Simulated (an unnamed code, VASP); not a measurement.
Hf: VASP beside the unnamed code

The input POSCAR:

```
Hf
1.0
   -1.9608558672      1.9608558672      1.5294675764
    1.9608558672     -1.9608558672      1.5294675764
    1.9608558672      1.9608558672     -1.5294675764
Hf
1
Direct
    0.0000000000      0.0000000000      0.0000000000
```

INCAR.step1

```
SYSTEM = Hf
PREC = Accurate
ENCUT = 520
ISMEAR = 0
SIGMA = 0.15
LREAL = .False.
LASPH = .True.
NELM = 100
NBANDS = 11
GGA = PE
ALGO = Normal
EDIFF = 1E-4
LWAVE = .True.
LCHARG = .False.
```

File INCAR.step2:

```
SYSTEM = Hf
PREC = Accurate
ENCUT = 520
EDIFF = 1E-6
ISMEAR = 0
SIGMA = 0.15
LREAL = .False.
LASPH = .True.
NELM = 100
ALGO = Normal
ISIF = 2
LWAVE = .False.
LCHARG = .False.
METAGGA = R2SCAN
LMIXTAU = .True.
NBANDS = 11
ISTART = 1
```

Contents of KPOINTS:

```
Automatic mesh
0
Gamma
  20 20 20
  0 0 0
```

Input for the unnamed code:

```yaml
crystal:
  lattice:
    - [-1.9608558672, 1.9608558672, 1.5294675764]
    - [1.9608558672, -1.9608558672, 1.5294675764]
    - [1.9608558672, 1.9608558672, -1.5294675764]
  atoms:
    - { symbol: Hf, position: [0.0, 0.0, 0.0] }
basis:
  ecutwfc: 500
kpoints:
  mp_grid: { grid: [20, 20, 20] }
hamiltonian:
  xc: r2scan
scf:
  occupations: { method: gaussian, width: 0.15 }
output:
  forces: true
  stress: true
  eigenvalues: true
```

Alike in both runs: task single point; functional r2SCAN; k mesh 20 × 20 × 20; occupations gaussian, width 0.15 eV; no spin polarisation.

|  | VASP | unnamed code |
| --- | --- | --- |
| version | VASP 6.6.1 | unnamed code |
| potentials or method | VASP PAW PBE potentials, release 64 (Hf_pv) | scalar-relativistic, plane waves, PAW |
| plane-wave cutoff (eV) | 520 | 500 |
| valence electrons in the cell | 10 | 26 |

```csv
,VASP,unnamed code,unnamed code less VASP
gap on the k mesh at the Fermi level (eV),none,none,-
pressure (GPa),-6.0,-5.5,+0.45
"traceless stress, the component that is largest in VASP (GPa)",5.75,5.53,-0.216
```

VASP's potentials were made for PBE, not for r2SCAN. A gap of «none» marks a metal or a gap that the smearing closes. VASP's potentials hold 10 valence electrons a cell and the unnamed code's 26, so a difference there can come from the potentials and not from the codes.

Spin-orbit coupling is off throughout.

Run times:

|  | VASP | unnamed code |
| --- | --- | --- |
| wall time | not given | 30 s |
| run on | 1 core | 1 thread |
| processor | Intel Xeon 6975P-C (Granite Rapids) | Arm Neoverse V2 |
| launch command | `mpirun -np 1 vasp_std > vasp.out` | `dft run input.yaml --threads 1 --pin off --max-ram 2560MiB --backend cpu --events-out ev --progress --plain --runs-dir out` |

Each time is that of a single run on a host shared with other jobs, which can slow it. A run may also have computed things that aren't shown. The unnamed code was a development build.
